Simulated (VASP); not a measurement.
Runs of VASP 6.6.1 on N. The structure is that of space group P2_13 (No. 198), or close to it. The cells are those of the table. 

```tsv
level	cell	k mesh	smearing	grid for exact exchange (PRECFOCK)	share of exact exchange	screening parameter	gap on the mesh (eV)	pressure (GPa)	largest force (eV/Å)
PBEsol	a = 5.776 Å, 8 atoms	5 × 5 × 5	fermi-dirac 0.05 eV	-	-	-	7.45	2.6	2.12
revPBE	a = 5.815 Å, 8 atoms	5 × 5 × 5	fermi-dirac 0.1 eV	-	-	-	7.51	2.5	1.55
PBEsol	a = 5.696 Å, 8 atoms	5 × 5 × 5	fermi-dirac 0.05 eV	-	-	-	(b)	6.0	4.83
PBEsol	a = 5.854 Å, 8 atoms	5 × 5 × 5	fermi-dirac 0.05 eV	-	-	-	7.34	(d)	0.24
BLYP	a = 5.815 Å, 8 atoms	5 × 5 × 5	gaussian 0.05 eV	-	-	-	7.49	1.2	0.72
HSE06	a = 5.815 Å, 8 atoms	4 × 4 × 4	fermi-dirac 0.05 eV	Fast	0.25	0.2079 1/Å	9.72	(c)	0.56
PBEsol	a = 5.929 Å, 8 atoms	5 × 5 × 5	fermi-dirac 0.05 eV	-	-	-	7.23	-2.7	2.29
PBEsol	a = 5.892 Å, 8 atoms	5 × 5 × 5	fermi-dirac 0.05 eV	-	-	-	(a)	-1.6	1.30
```

Alike in all rows: task single point; potentials or basis VASP PAW PBE potentials, release 64 (N); no spin polarisation; cutoff (eV) 520.

Problem. Estimate the missing entries.

Solution. (a) 7.29; (b) 7.56; (c) -0.7; (d) -0.3.

Caveats: the standard files for N, O and F lose accuracy on very short bonds; this functional lacks dispersion, which holds the molecules together, so the pressure and a relaxed volume are unreliable; the PAW data sets were made with another functional, which shifts forces and pressure a little; an odd mesh through Γ misses points on the zone boundary, where band edges can lie (at least some runs); the cell stands under pressure (at least some runs).

Wall-clock times with 8 atoms in the input: PBEsol single point (5 runs), 33 to 50 s each on one MPI rank; revPBE single point, 66 s on one MPI rank; BLYP single point, 96 s on one MPI rank; HSE06 single point, 5.9 min on 4 MPI ranks. They ran on various AMD EPYC and Intel Xeon processors. Launch command of the longest: `mpirun -np 4 vasp_std > vasp.out`. Each time covers all that its run computed. The hosts were shared, so the times are rough.
